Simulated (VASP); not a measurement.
Wanted: the native input for a VASP 6.6.1 run.

```yaml
Task: relaxation of cell and atoms
Functional: PBEsol
Potentials_or_basis: VASP PAW PBE potentials, release 64 (Al, P)
Cutoff: 500 eV
k_mesh: 10 × 10 × 10
Occupations: gaussian, width 0.01 eV
Spin: no spin polarisation
Target_pressure: 20 GPa
Dipole_correction: no
Further_INCAR_settings: ALGO = Normal; EDIFF = 1e-07; IBRION = 2; EDIFFG = -0.001; NSW = 80; ISIF = 3
```

The structure of AlP lies in POSCAR:

```
AlP
1.0
    0.0000000000      2.5890475108      2.5890475108
    2.5890475108      0.0000000000      2.5890475108
    2.5890475108      2.5890475108      0.0000000000
Al P
1 1
Direct
    0.0000000000      0.0000000000      0.0000000000
    0.7500000000      0.7500000000      0.7500000000
```

These files were run (other wordings do the same):

INCAR

```
SYSTEM = AlP
  PREC = Accurate
  ENCUT = 500
  EDIFF = 1E-7
  ISMEAR = 0
  SIGMA = 0.01
  LREAL = .FALSE.
  LASPH = .TRUE.
  NELM = 120
  ALGO = Normal
  ISIF = 3
  LWAVE = .FALSE.
  LCHARG = .FALSE.
  GGA = PS
  IBRION = 2
  NSW = 80
  EDIFFG = -0.001
  PSTRESS = 200.0
  GGA_COMPAT = .FALSE.
  NELMIN = 4
```

KPOINTS

```
Automatic mesh
0
G
  10 10 10
  0 0 0
```

Potentials or basis: VASP PAW PBE potentials, release 64 (Al, P).

Launch:

```bash
$ cat potpaw_PBE.64/Al/POTCAR potpaw_PBE.64/P/POTCAR > POTCAR
$ mpirun -np 1 vasp_std > vasp.out
```

It gave:

The relaxed volume is 17.36 Å³/atom. The relaxed cell is a = 3.662 Å, b = 3.662 Å, c = 3.662 Å, α = 60.00°, β = 60.00°, γ = 60.00°. The space group after relaxing (to 0.1 Å) is F-43m (No. 216) and the energy change on relaxing (the run minimises the enthalpy) is -0.7 meV/atom. The ionic steps are 3 and the pressure after relaxing is 20.0 GPa. The band gap on the k mesh is 1.08 eV (least direct gap 3.55 eV).

Caveat: the cell is relaxed towards a set pressure, so the run minimises the enthalpy, not the energy; the PAW data sets were made with another functional, which shifts forces and pressure a little.

It took 18 s on 1 thread of Intel(R) Xeon(R) Platinum 8488C (Sapphire Rapids), on a shared host, peak memory 0.15 GiB.
